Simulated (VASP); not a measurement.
A run of VASP 6.6.1 is set up as follows.

File INCAR:

```
SYSTEM = HfO2
  PREC = Accurate
  ENCUT = 600
  EDIFF = 1E-6
  ISMEAR = 0
  SIGMA = 0.02
  LREAL = .FALSE.
  LASPH = .TRUE.
  NELM = 120
  ALGO = Normal
  ISIF = 2
  LWAVE = .FALSE.
  LCHARG = .TRUE.
  GGA = RP
  LELF = .TRUE.
  LVHAR = .TRUE.
  NBANDS = 18
  GGA_COMPAT = .FALSE.
```

File KPOINTS:

```
regular mesh
0
G
  8 8 8
  0 0 0
```

POSCAR

```
HfO2
1.0
    0.0000000000      2.5669058050      2.5669058050
    2.5669058050      0.0000000000      2.5669058050
    2.5669058050      2.5669058050      0.0000000000
Hf O
1 2
Direct
    0.0000000000      0.0000000000      0.0000000000
    0.7500000000      0.7500000000      0.7500000000
    0.2500000000      0.2500000000      0.2500000000
```

Potentials or basis: VASP PAW PBE potentials, release 64 (Hf_pv, O).

The run is started by

```bash
$ cat potpaw_PBE.64/Hf_pv/POTCAR potpaw_PBE.64/O/POTCAR > POTCAR
$ mpirun -np 1 vasp_std > vasp.out
```

Q: What does it give for the pressure?

A: -3.9 GPa.

Q: Estimate the band gap on the k mesh.

A: 3.81 eV.

Caveat: the cell stands under tension; the PAW data sets were made with another functional, which shifts forces and pressure a little; spin-orbit coupling is left out, which moves the levels of the heavy elements. A k mesh can miss the band edges.

Cost: the RPBE single point behind this (3 atoms in its input) took 34 s of wall time on one MPI rank of Intel Xeon 8481C. The host was shared, so the time is rough.
